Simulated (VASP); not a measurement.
KLiCl2:

```
CELL_PARAMETERS angstrom
1.90596 1.10041 6.81797
-1.90596 1.10041 6.81797
0.00000 -2.20081 6.81797
ATOMIC_POSITIONS crystal
Li 0.00000 0.00000 0.00000
K 0.50000 0.50000 0.50000
Cl 0.26601 0.26601 0.26601
Cl 0.73399 0.73399 0.73399
```

This cell differs from its parent crystal: biaxial xy strain -4.2%.

Base run:

- Program: VASP 6.6.1
- Functional: PBE
- Potentials or basis: VASP PAW PBE potentials, release 64 (Li_sv, K_sv, Cl)
- Cutoff: 750 eV
- k mesh: 8 × 8 × 8
- Occupations: fermi-dirac, width 0.02 eV
- Spin: no spin polarisation

Its results: band gap on the k mesh 5.48 eV; pressure 3.2 GPa; largest force 0.045 eV/Å.

The run is repeated on the same cell with these changes: functional from PBE to r2SCAN; cutoff from 750 eV to 830 eV; occupations from fermi-dirac, width 0.02 eV to gaussian, width 0.01 eV. What comes out?

Band gap on the k mesh 6.16 eV; pressure 2.2 GPa; largest force 0.035 eV/Å.

Caveats: the cell stands under pressure (at least some runs); the PAW data sets were made with another functional, which shifts forces and pressure a little (at least some runs).

A k mesh can miss the band edges.

Wall time of the runs with 4 atoms in the input: PBE single point, 19 min on one MPI rank of virtual AMD Turin; r2SCAN single point, 48 min on one MPI rank of Intel Xeon Platinum 8488C (Sapphire Rapids). Launch command: `mpirun -np 1 vasp_std > vasp.out`. This isn't a like-for-like benchmark. The hosts were shared with other jobs.
